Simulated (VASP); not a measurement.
# Mg5O6 in VASP: single point with r2SCAN

Aim: the single point of Mg5O6 with r2SCAN.

All numbers are computed with VASP 6.6.1; they aren't measurements. Logs are shortened: lines on timing, memory, paths and dates and some standing lists are left out, and cuts for length are marked.

## (1) The cell of the first run

The cell holds a slab with vacuum, 11 atoms: a = 2.973 Å, b = 2.973 Å, c = 27.137 Å, α = 90.00°, β = 90.00°, γ = 120.00°.

## (2) Single point, r2SCAN

The input, POSCAR:

```
Mg5O6
1.0
    2.9728306127      0.0000000000      0.0000000000
   -1.4864153063      2.5745468317      0.0000000000
    0.0000000000      0.0000000000     27.1365301546
O Mg
6 5
Direct
    0.3333333333      0.6666666667      0.2840381271
    0.0000000000      0.0000000000      0.3674989393
    0.6666666667      0.3333333333      0.4555381400
    0.3333333333      0.6666666667      0.5444590372
    0.0000000000      0.0000000000      0.6325055718
    0.6666666667      0.3333333333      0.7159596715
    0.6666666667      0.3333333333      0.3185866772
    0.3333333333      0.6666666667      0.4101163911
    0.0000000000      0.0000000000      0.5000030329
    0.6666666667      0.3333333333      0.5898888548
    0.3333333333      0.6666666667      0.6814055571
```

The input, INCAR.step1:

```
ALGO = Normal
AMIX = 0.1
AMIX_MAG = 0.4
BMIX = 1E-4
BMIX_MAG = 1E-4
DIPOL = 0.5 0.5 0.500
EDIFF = 1E-5
ENCUT = 710
GGA = PE
GGA_COMPAT = False
IDIPOL = 3
ISMEAR = 0
KPAR = 4
LASPH = True
LCHARG = False
LDIPOL = True
LREAL = False
LWAVE = True
NBANDS = 34
NELM = 300
NELMDL = -8
PREC = Accurate
SIGMA = 0.05
```

The input, INCAR.step2:

```
ALGO = Normal
AMIX = 0.1
AMIX_MAG = 0.4
BMIX = 1E-4
BMIX_MAG = 1E-4
DIPOL = 0.5 0.5 0.500
EDIFF = 1E-6
ENCUT = 710
GGA_COMPAT = False
IDIPOL = 3
ISIF = 2
ISMEAR = 0
ISTART = 1
KPAR = 4
LASPH = True
LCHARG = False
LDIPOL = True
LMIXTAU = True
LREAL = False
LWAVE = False
METAGGA = R2SCAN
NBANDS = 34
NELM = 300
PREC = Accurate
SIGMA = 0.05
```

The input, KPOINTS:

```
k-points
0
Gamma
  9 9 1
```

Potentials or basis: VASP PAW PBE potentials, release 64 (O, Mg).

Run with:

```sh
$ cat potpaw_PBE.64/O/POTCAR potpaw_PBE.64/Mg/POTCAR > POTCAR
$ cp INCAR.step1 INCAR
$ mpirun -np 4 vasp_std > vasp.out
$ cp INCAR.step2 INCAR
$ mpirun -np 4 vasp_std > vasp.out
```

OUTCAR:

```text
AMIX = 0.1
   AMIX_MAG = 0.4
   EDIFF = 1E-6
   ENCUT = 710
   ISIF = 2
   ISMEAR = 0
   ISTART = 1
   LASPH = True
   LREAL = False
   METAGGA = R2SCAN
   NELM = 300
   PREC = Accurate

 ion  position               nearest neighbor table
   1  0.333  0.667  0.284-   7 1.96   7 1.96   7 1.96
   2  0.000  0.000  0.367-   8 2.07   8 2.07   8 2.07   7 2.17   7 2.17   7 2.17
   3  0.667  0.333  0.456-   9 2.10   9 2.10   9 2.10   8 2.11   8 2.11   8 2.11
   4  0.333  0.667  0.544-   9 2.10   9 2.10   9 2.10  10 2.11  10 2.11  10 2.11
   5  0.000  0.000  0.633-  10 2.07  10 2.07  10 2.07  11 2.17  11 2.17  11 2.17
   6  0.667  0.333  0.716-  11 1.96  11 1.96  11 1.96
   7  0.667  0.333  0.319-   1 1.96   1 1.96   1 1.96   2 2.17   2 2.17   2 2.17   8 3.02   8 3.02
                             8 3.02
   8  0.333  0.667  0.410-   2 2.07   2 2.07   2 2.07   3 2.11   3 2.11   3 2.11   9 2.98   9 2.98
                             9 2.98   7 3.02   7 3.02   7 3.02
   9  0.000  0.000  0.500-   4 2.10   4 2.10   4 2.10   3 2.10   3 2.10   3 2.10  10 2.98  10 2.98
                            10 2.98   8 2.98   8 2.98   8 2.98
  10  0.667  0.333  0.590-   5 2.07   5 2.07   5 2.07   4 2.11   4 2.11   4 2.11   9 2.98   9 2.98
                             9 2.98  11 3.02  11 3.02  11 3.02
  11  0.333  0.667  0.681-   6 1.96   6 1.96   6 1.96   5 2.17   5 2.17   5 2.17  10 3.02  10 3.02
                            10 3.02

  LATTYP: Found a hexagonal cell.
 ALAT       =     2.9728306127
 C/A-ratio  =     9.1281790623

  Lattice vectors:

 A1 = (   2.9728306127,   0.0000000000,   0.0000000000)
 A2 = (  -1.4864153063,   2.5745468317,   0.0000000000)
 A3 = (   0.0000000000,   0.0000000000,  27.1365301546)

Analysis of symmetry for initial positions (statically):
=====================================================================
 Subroutine PRICEL returns:
 Original cell was already a primitive cell.

 Routine SETGRP: Setting up the symmetry group for a
 hexagonal supercell.

 Subroutine GETGRP returns: Found  6 space group operations
 (whereof  6 operations were pure point group operations)
 out of a pool of 24 trial point group operations.

The static configuration has the point symmetry C_3v.

Analysis of symmetry for dynamics (positions and initial velocities):
=====================================================================
 Subroutine PRICEL returns:
 Original cell was already a primitive cell.

 Routine SETGRP: Setting up the symmetry group for a
 hexagonal supercell.

 Subroutine GETGRP returns: Found  6 space group operations
 (whereof  6 operations were pure point group operations)
[... 127 lines left out ...]
     AMIX_MAG =   0.40;   BMIX_MAG =  0.00
  volume/ion in A,a.u.               =      18.88       127.42
  Fermi-wavevector in a.u.,A,eV,Ry     =   0.990495  1.871764 13.348412  0.981081
  Thomas-Fermi vector in A             =   2.122170
   LORBIT       =      0    0 simple, 1 ext, 2 COOP (PROOUT), +10 PAW based schemes
   METAGGA = R2SCAN    functional components
   LHFCALC =     F    Hartree Fock is set to
   AEXX    =    0.0000 exact exchange contribution
   IVDW    =     0    specifies the selected vdW correction
   LEPSILON=     F    determine dielectric tensor
   LRPA    =     F    only Hartree local field effects (RPA)
 non-spin polarized calculation
 Gauss-broadening in eV      SIGMA  =   0.05
  energy-cutoff  :      710.00
  volume of cell :      207.69
 maximum number of plane-waves:      8997
 NGX is ok and might be reduce to    28

 dipolmoment           0.000000      0.000000     -0.000405 electrons x Angstroem

 number of electron      46.0000005 magnetization

 dipolmoment           0.000000      0.000000      0.000058 electrons x Angstroem

 Free energy of the ion-electron system (eV)
  ---------------------------------------------------
  ext. energy  EPLUGINS =         0.00000000
  ---------------------------------------------------
  free energy    TOTEN  =       -82.26412610 eV

  energy without entropy =      -82.24086683  energy(sigma->0) =      -82.25249647

 E-fermi :  -3.7556     XC(G=0):  -6.0514

 val. band max:       -3.7627912467   @ k =   0.2222   0.0000   0.0000
 cond. band min:      -3.7531954912   @ k =   0.2222   0.1111   0.0000
 fundamental gap:      0.0095957555
 Fermi energy:        -3.7555574524

 k-point     1 :       0.0000    0.0000    0.0000
  band No.  band energies     occupation
      1     -22.2799      2.00000
      2     -21.9824      2.00000
      3     -21.6136      2.00000
      4     -21.2775      2.00000
      5     -20.5263      2.00000
      6     -20.5124      2.00000
[... 433 lines left out ...]
     33       9.7172      0.00000
     34      10.0417      0.00000

------------------------ aborting loop because EDIFF is reached ----------------------------------------

 vacuum level on the upper side and lower side of the slab       (xc-potential included)         0.020         0.017

  FORCE on cell =-STRESS in cart. coord.  units (eV):
  Direction    XX          YY          ZZ          XY          YZ          ZX
  --------------------------------------------------------------------------------------
  -------------------------------------------------------------------------------------
  Total        2.8399408      2.8399408     -0.7450742      0.0000000     -0.0000000      0.0000000
  in kB       21.9075891     21.9075891     -5.7475776      0.0000000     -0.0000000      0.0000000
  external PRESSURE =      12.6892002 kB  Pullay stress =       0.0000000 kB

 VOLUME and BASIS-vectors are now :
 -----------------------------------------------------------------------------
  energy-cutoff  :      710.00
  volume of cell :      207.69
      direct lattice vectors                 reciprocal lattice vectors
     2.972830613  0.000000000  0.000000000     0.336379744  0.194208936  0.000000000
    -1.486415306  2.574546832  0.000000000     0.000000000  0.388417871  0.000000000
     0.000000000  0.000000000 27.136530155     0.000000000  0.000000000  0.036850695

 POSITION                                       TOTAL-FORCE (eV/Angst)
 -----------------------------------------------------------------------------------
     -0.00000      1.71636      7.70781         0.000000     -0.000000      0.045537
      0.00000      0.00000      9.97265        -0.000000     -0.000000     -0.017093
      1.48642      0.85818     12.36172        -0.000000     -0.000000     -0.010174
     -0.00000      1.71636     14.77473        -0.000000     -0.000000      0.011808
      0.00000      0.00000     17.16401        -0.000000     -0.000000      0.015843
      1.48642      0.85818     19.42866        -0.000000     -0.000000     -0.043193
      1.48642      0.85818      8.64534        -0.000000      0.000000      0.006718
     -0.00000      1.71636     11.12914         0.000000     -0.000000      0.012622
      0.00000      0.00000     13.56835         0.000000      0.000000     -0.001624
      1.48642      0.85818     16.00754        -0.000000     -0.000000     -0.015568
     -0.00000      1.71636     18.49098        -0.000000     -0.000000     -0.004876
 -----------------------------------------------------------------------------------
    total drift:                                0.000000     -0.000000      0.004396

  FREE ENERGIE OF THE ION-ELECTRON SYSTEM (eV)
  ---------------------------------------------------
  free  energy   TOTEN  =       -82.2641261013 eV

  energy  without entropy=      -82.2408668301  energy(sigma->0) =      -82.25249647

 vacuum level on the upper side and lower side of the slab         6.004         6.001
```

OUTCAR.step1:

```text
AMIX = 0.1
   AMIX_MAG = 0.4
   EDIFF = 1E-5
   ENCUT = 710
   GGA = PE
   ISMEAR = 0
   LASPH = True
   LREAL = False
[... 699 lines left out ...]
      1.48642      0.85818     16.00754        -0.000000      0.000000     -0.019446
     -0.00000      1.71636     18.49098         0.000000      0.000000     -0.015871
 -----------------------------------------------------------------------------------
    total drift:                                0.000000     -0.000000     -0.010239

  FREE ENERGIE OF THE ION-ELECTRON SYSTEM (eV)
  ---------------------------------------------------
  free  energy   TOTEN  =       -60.5649048771 eV

  energy  without entropy=      -60.5394534226  energy(sigma->0) =      -60.55217915

 vacuum level on the upper side and lower side of the slab         5.640         5.735
```

It took 68 min on 4 MPI ranks of AMD EPYC, shared host; peak memory 0.58 GiB.

What came out:

| Quantity | Value |
| --- | --- |
| Free energy | -82.2641 eV |
| Largest force | 0.046 eV/Å |
| Band gap on the k mesh | zero (bands 23 and 24 overlap by 0.38 eV) |

Forces in eV/Å, atoms in the order of the input:
```
O    0.000  0.000  0.046
O    0.000  0.000 -0.017
O    0.000  0.000 -0.010
O    0.000  0.000  0.012
O    0.000  0.000  0.016
O    0.000  0.000 -0.043
Mg   0.000  0.000  0.007
Mg   0.000  0.000  0.013
Mg   0.000  0.000 -0.002
Mg   0.000  0.000 -0.016
Mg   0.000  0.000 -0.005
```

Caveat: the PAW data sets were made with another functional, which shifts forces and pressure a little.
